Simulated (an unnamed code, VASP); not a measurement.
Cu: VASP beside the unnamed code

File POSCAR:

```
Cu
1.0
    0.0000000000      1.8617250000      1.8075000000
    1.8617250000      0.0000000000      1.8075000000
    1.8617250000      1.8617250000      0.0000000000
Cu
1
Direct
    0.0000000000      0.0000000000      0.0000000000
```

File INCAR.step1:

```
ALGO = Normal
EDIFF = 1E-4
ENCUT = 520
GGA = PE
ISMEAR = 0
LASPH = True
LCHARG = False
LREAL = False
LWAVE = True
NBANDS = 12
NELM = 100
PREC = Accurate
SIGMA = 0.15
```

INCAR.step2

```
ALGO = Normal
EDIFF = 1E-7
ENCUT = 520
ISIF = 2
ISMEAR = 0
ISTART = 1
LASPH = True
LCHARG = False
LMIXTAU = True
LREAL = False
LWAVE = False
METAGGA = R2SCAN
NBANDS = 12
NELM = 100
PREC = Accurate
SIGMA = 0.15
```

KPOINTS

```
k-points
0
Gamma
  22 22 22
```

Input for the unnamed code:

```yaml
crystal:
  lattice:
    - [0.0, 1.861725, 1.8075]
    - [1.861725, 0.0, 1.8075]
    - [1.861725, 1.861725, 0.0]
  atoms:
    - { symbol: Cu, position: [0.0, 0.0, 0.0] }
basis:
  ecutwfc: 500
kpoints:
  mp_grid: { grid: [22, 22, 22] }
hamiltonian:
  xc: r2scan
scf:
  occupations: { method: gaussian, width: 0.15 }
output:
  forces: true
  stress: true
  eigenvalues: true
```

Change from the starting cell: strain +0.030 along x and y, +0.000 along z, atoms carried along.

Alike in both runs: task single point; functional r2SCAN; k mesh 22 × 22 × 22; occupations gaussian, width 0.15 eV; no spin polarisation.

|  | VASP | unnamed code |
| --- | --- | --- |
| version | VASP 6.6.1 | unnamed code |
| potentials or method | VASP PAW PBE potentials, release 64 (Cu) | scalar-relativistic, plane waves, PAW |
| plane-wave cutoff (eV) | 520 | 500 |
| valence electrons in the cell | 11 | 19 |

```csv
,VASP,unnamed code,unnamed code less VASP
gap on the k mesh at the Fermi level (eV),none,none,-
pressure (GPa),-11.2,-11.8,-0.56
"traceless stress, the component that is largest in VASP (GPa)",0.87,0.87,-0.003
```

VASP's potentials were made for PBE, not for r2SCAN. A gap of «none» marks a metal or a gap that the smearing closes. VASP's potentials hold 11 valence electrons a cell and the unnamed code's 19, so a difference there can come from the potentials and not from the codes.

Cost of the runs:

- unnamed code: 36 s of wall time on 1 thread of an Intel Xeon at 2.5 GHz (Skylake/Cascade Lake), started by `dft run input.yaml --threads 1 --pin off --max-ram 2560MiB --backend cpu --events-out ev --progress --plain --runs-dir out`.

Each time is that of a single run on a host shared with other jobs, which can slow it. A run may also have computed things that aren't shown. The unnamed code was a development build.
